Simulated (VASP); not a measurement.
A run of VASP 6.6.1 is set up as follows.

The input POSCAR:

```
Sn
1.0
   -2.9455924634      2.9455924634      1.5924303844
    2.9455924634     -2.9455924634      1.5924303844
    2.9455924634      2.9455924634     -1.5924303844
Sn
2
Direct
    0.0000000000      0.0000000000      0.0000000000
    0.7500000000      0.2500000000      0.5000000000
```

Contents of INCAR.step1:

```
ALGO = Normal ; EDIFF = 1E-4
ENCUT = 520 ; GGA = PE
ISMEAR = -1 ; LASPH = T
LCHARG = F ; LREAL = F
LWAVE = T ; NBANDS = 21
NELM = 60 ; PREC = Accurate
SIGMA = 0.15
```

Contents of INCAR.step2:

```
ALGO = Normal ; EDIFF = 1E-6
ENCUT = 520 ; ISIF = 2
ISMEAR = -1 ; ISTART = 1
LASPH = T ; LCHARG = F
LMIXTAU = T ; LREAL = F
LWAVE = F ; METAGGA = R2SCAN
NBANDS = 21 ; NELM = 60
PREC = Accurate ; SIGMA = 0.15
```

KPOINTS

```
k-points
0
Gamma
  16 16 16
```

Potentials or basis: VASP PAW PBE potentials, release 64 (Sn_d).

The run is started by

```bash
$ cat potpaw_PBE.64/Sn_d/POTCAR > POTCAR
$ cp INCAR.step1 INCAR
$ mpirun -np 1 vasp_std > vasp.out
$ cp INCAR.step2 INCAR
$ mpirun -np 1 vasp_std > vasp.out
```

Task: Predict the band gap on the k mesh.

Result: Zero (bands 14 and 15 overlap by 4.38 eV).

Task: Predict the pressure.

Result: 0.0 GPa.

Caveat: the PAW data sets were made with another functional, which shifts forces and pressure a little; spin-orbit coupling is left out, which moves the levels of the heavy elements.

Cost: the r2SCAN single point behind this (2 atoms in its input) took 34 min (wall time) on one MPI rank of Intel Xeon 8259CL. The host was shared with other jobs.
